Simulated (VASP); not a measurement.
# Mg (Fm-3m) in VASP: further runs, part 2 of 2

VASP 6.6.1.

### 3 Single point, PBE (strained)

The input, INCAR:

```
SYSTEM = Mg
PREC = Accurate
ENCUT = 600
EDIFF = 1E-6
ISMEAR = 0
SIGMA = 0.1
LREAL = .False.
LASPH = .True.
NELM = 120
ALGO = Normal
ISIF = 2
LWAVE = .False.
LCHARG = .False.
GGA = PE
NBANDS = 7
GGA_COMPAT = .False.
```

The input, KPOINTS:

```
Automatic mesh
0
Gamma
  16 16 16
  0 0 0
```

The input, POSCAR:

```
Mg
1.0
    0.0000000000      2.2866275533      2.2866275533
    2.2866275533      0.0000000000      2.2866275533
    2.2866275533      2.2866275533      0.0000000000
Mg
1
Direct
    0.0000000000      0.0000000000      0.0000000000
```

Potentials or basis: VASP PAW PBE potentials, release 64 (Mg).

Started as:

```sh
cat potpaw_PBE.64/Mg/POTCAR > POTCAR
mpirun -np 1 vasp_std > vasp.out
```

OUTCAR:

```text
SYSTEM = Mg
   PREC = Accurate
   ENCUT = 600
   EDIFF = 1E-6
   ISMEAR = 0
   LREAL = .False.
   LASPH = .True.
   NELM = 120
   ISIF = 2
   GGA = PE

 ion  position               nearest neighbor table
   1  0.000  0.000  0.000-

  LATTYP: Found a face centered cubic cell.
 ALAT       =     4.5732551066

  Lattice vectors:

 A1 = (   0.0000000000,   2.2866275533,   2.2866275533)
 A2 = (   2.2866275533,   0.0000000000,   2.2866275533)
 A3 = (   2.2866275533,   2.2866275533,   0.0000000000)

Analysis of symmetry for initial positions (statically):
=====================================================================
 Subroutine PRICEL returns:
 Original cell was already a primitive cell.

 Routine SETGRP: Setting up the symmetry group for a
 face centered cubic supercell.

 Subroutine GETGRP returns: Found 48 space group operations
 (whereof 48 operations were pure point group operations)
 out of a pool of 48 trial point group operations.

The static configuration has the point symmetry O_h .

Analysis of symmetry for dynamics (positions and initial velocities):
=====================================================================
 Subroutine PRICEL returns:
 Original cell was already a primitive cell.

 Routine SETGRP: Setting up the symmetry group for a
 face centered cubic supercell.

 Subroutine GETGRP returns: Found 48 space group operations
 (whereof 48 operations were pure point group operations)
 out of a pool of 48 trial point group operations.

The dynamic configuration has the point symmetry O_h .

 Subroutine INISYM returns: Found 48 space group operations
 (whereof 48 operations are pure point group operations),
 and found     1 'primitive' translations

----------------------------------------------------------------------------------------

                                     Primitive cell

  volume of cell :      23.9120

[... 106 lines left out ...]
     AMIX_MAG =   1.60;   BMIX_MAG =  1.00
  volume/ion in A,a.u.               =      23.91       161.37
  Fermi-wavevector in a.u.,A,eV,Ry     =   0.715945  1.352939  6.974028  0.512577
  Thomas-Fermi vector in A             =   1.804237
   LORBIT       =      0    0 simple, 1 ext, 2 COOP (PROOUT), +10 PAW based schemes
   GGA     = PE    functional components
   LHFCALC =     F    Hartree Fock is set to
   AEXX    =    0.0000 exact exchange contribution
   IVDW    =     0    specifies the selected vdW correction
   LEPSILON=     F    determine dielectric tensor
   LRPA    =     F    only Hartree local field effects (RPA)
 non-spin polarized calculation
 Gauss-broadening in eV      SIGMA  =   0.10
  energy-cutoff  :      600.00
  volume of cell :       23.91
 maximum number of plane-waves:       821
 NGX is ok and might be reduce to    28

 number of electron       2.0000000 magnetization

 Free energy of the ion-electron system (eV)
  ---------------------------------------------------
  ext. energy  EPLUGINS =         0.00000000
  ---------------------------------------------------
  free energy    TOTEN  =        -1.48960098 eV

  energy without entropy =       -1.48686230  energy(sigma->0) =       -1.48823164

 E-fermi :   2.4039     XC(G=0):  -8.3666

 val. band max:        2.3529858640   @ k =  -0.3750   0.1875   0.0625
 cond. band min:       2.4106773641   @ k =  -0.3750   0.4375   0.1250
 fundamental gap:      0.0576915001
 Fermi energy:         2.4039106289

 k-point     1 :       0.0000    0.0000    0.0000
  band No.  band energies     occupation
      1      -4.3343      2.00000
      2      14.5218      0.00000
      3      14.5218      0.00000
      4      14.5218      0.00000
      5      16.2411      0.00000
      6      16.2411      0.00000
      7      16.2411      0.00000
[... 221 lines left out ...]
 k-point    24 :      -0.0625    0.0625    0.0000
  band No.  band energies     occupation
      1      -4.1091      2.00000
      2      12.2354      0.00000
      3      12.9878      0.00000
      4      14.7407      0.00000
      5      16.4086      0.00000
      6      16.6557      0.00000
      7      17.2589      0.00000

 [... further k-points ...]

------------------------ aborting loop because EDIFF is reached ----------------------------------------

  FORCE on cell =-STRESS in cart. coord.  units (eV):
  Direction    XX          YY          ZZ          XY          YZ          ZX
  --------------------------------------------------------------------------------------
  -------------------------------------------------------------------------------------
  Total       -0.1836578     -0.1836578     -0.1836578     -0.0000000     -0.0000000     -0.0000000
  in kB      -12.3056255    -12.3056255    -12.3056255     -0.0000000     -0.0000000     -0.0000000
  external PRESSURE =     -12.3056255 kB  Pullay stress =       0.0000000 kB

 VOLUME and BASIS-vectors are now :
 -----------------------------------------------------------------------------
  energy-cutoff  :      600.00
  volume of cell :       23.91
      direct lattice vectors                 reciprocal lattice vectors
     0.000000000  2.286627553  2.286627553    -0.218662632  0.218662632  0.218662632
     2.286627553  0.000000000  2.286627553     0.218662632 -0.218662632  0.218662632
     2.286627553  2.286627553  0.000000000     0.218662632  0.218662632 -0.218662632

 POSITION                                       TOTAL-FORCE (eV/Angst)
 -----------------------------------------------------------------------------------
      0.00000      0.00000      0.00000         0.000000      0.000000     -0.000000
 -----------------------------------------------------------------------------------
    total drift:                                0.000000     -0.000000     -0.000000

  FREE ENERGIE OF THE ION-ELECTRON SYSTEM (eV)
  ---------------------------------------------------
  free  energy   TOTEN  =        -1.4896009805 eV

  energy  without entropy=       -1.4868623013  energy(sigma->0) =       -1.48823164
```

OSZICAR:

```text
N       E                     dE             d eps       ncg     rms          rms(c)
DAV:   1    -0.691828326741E+00   -0.69183E+00   -0.78687E+02  2128   0.214E+02
DAV:   2    -0.149354394101E+01   -0.80172E+00   -0.73858E+00  2611   0.120E+01
DAV:   3    -0.149663177173E+01   -0.30878E-02   -0.30868E-02  2947   0.885E-01
DAV:   4    -0.149663480679E+01   -0.30351E-05   -0.30353E-05  2807   0.204E-02
DAV:   5    -0.149663481153E+01   -0.47397E-08   -0.45623E-08  2898   0.548E-04    0.658E-01
DAV:   6    -0.149340086480E+01    0.32339E-02   -0.47398E-04  2443   0.137E-01    0.421E-01
DAV:   7    -0.148959406451E+01    0.38068E-02   -0.19530E-03  2485   0.241E-01    0.247E-02
DAV:   8    -0.148960131325E+01   -0.72487E-05   -0.99929E-06  3080   0.187E-02    0.535E-03
DAV:   9    -0.148960098051E+01    0.33275E-06   -0.66453E-07  2632   0.329E-03
   1 F= -.14896010E+01 E0= -.14882316E+01  d E =-.273868E-02
```

Run time: 32 s. Hardware: 1 thread of Intel Xeon Platinum 8259CL at 2.50GHz (Skylake/Cascade Lake), shared host; peak memory 0.17 GiB.

Results:

| Item | Value |
| --- | --- |
| Free energy | -1.4896 eV |
| Pressure | -1.2 GPa |
| Band gap on the k mesh | zero (bands 1 and 2 overlap by 2.71 eV) |

Caveat: the cell differs from its parent crystal (strained).

### 4 Single point, LDA (strained)

The input, INCAR:

```
SYSTEM = Mg
PREC = Accurate ; ENCUT = 600
EDIFF = 1E-6 ; ISMEAR = 0
SIGMA = 0.1 ; LREAL = .FALSE.
LASPH = .TRUE. ; NELM = 120
ALGO = Normal ; ISIF = 2
LWAVE = .FALSE. ; LCHARG = .FALSE.
NBANDS = 7 ; GGA_COMPAT = .FALSE.
```

The input, KPOINTS:

```
regular mesh
0
G
  16 16 16
  0 0 0
```

The input, POSCAR:

```
Mg
1.0
    0.0000000000      2.3394573395      2.3394573395
    2.3394573395      0.0000000000      2.3394573395
    2.3394573395      2.3394573395      0.0000000000
Mg
1
Direct
    0.0000000000      0.0000000000      0.0000000000
```

Potentials or basis: VASP PAW LDA potentials, release 64 (Mg).

Started as:

```sh
cat potpaw_LDA.64/Mg/POTCAR > POTCAR
mpirun -np 1 vasp_std > vasp.out
```

Run time: 34 s. Hardware: 1 thread of Intel Xeon Platinum 8259CL at 2.50GHz (Skylake/Cascade Lake), shared host; peak memory 0.15 GiB.

Results (log left out):

```
Free energy            : -1.7263 eV
Pressure               : -4.8 GPa
Band gap on the k mesh : zero (bands 1 and 2 overlap by 2.73 eV)
```

Levels at points of the mesh, in eV from the Fermi level:
```csv
k point,band 1,band 2,band 3,band 4
"(0.00, 0.00, 0.00)",-6.45,11.66,11.66,11.66
"(0.50, 0.00, 0.00)",-1.48,-1.33,10.69,10.69
"(0.50, 0.50, 0.00)",-0.16,0.70,5.94,6.34
```

Caveat: the cell differs from its parent crystal (strained); the cell stands under tension.

### 5 The runs side by side

```csv
level,potentials or basis,cell,gap on the mesh (eV),pressure (GPa)
PBE,"VASP PAW PBE potentials, release 64 (Mg)","a = 3.173 Å, angles 60.0°, 1 atom",none,0.7
PBE,"VASP PAW PBE potentials, release 64 (Mg)","a = 3.234 Å, angles 60.0°, 1 atom",none,-1.2
LDA,"VASP PAW LDA potentials, release 64 (Mg)","a = 3.308 Å, angles 60.0°, 1 atom",none,-4.8
```

Alike in all rows: task single point; no spin polarisation; k mesh 16 × 16 × 16; cutoff (eV) 600; smearing gaussian 0.1 eV.

Caveats: the cell stands under tension (at least some runs).

Absolute energies hang on the potentials; compare differences alone.

The gap in the log of VASP goes by the Fermi energy; the results here count the filled bands.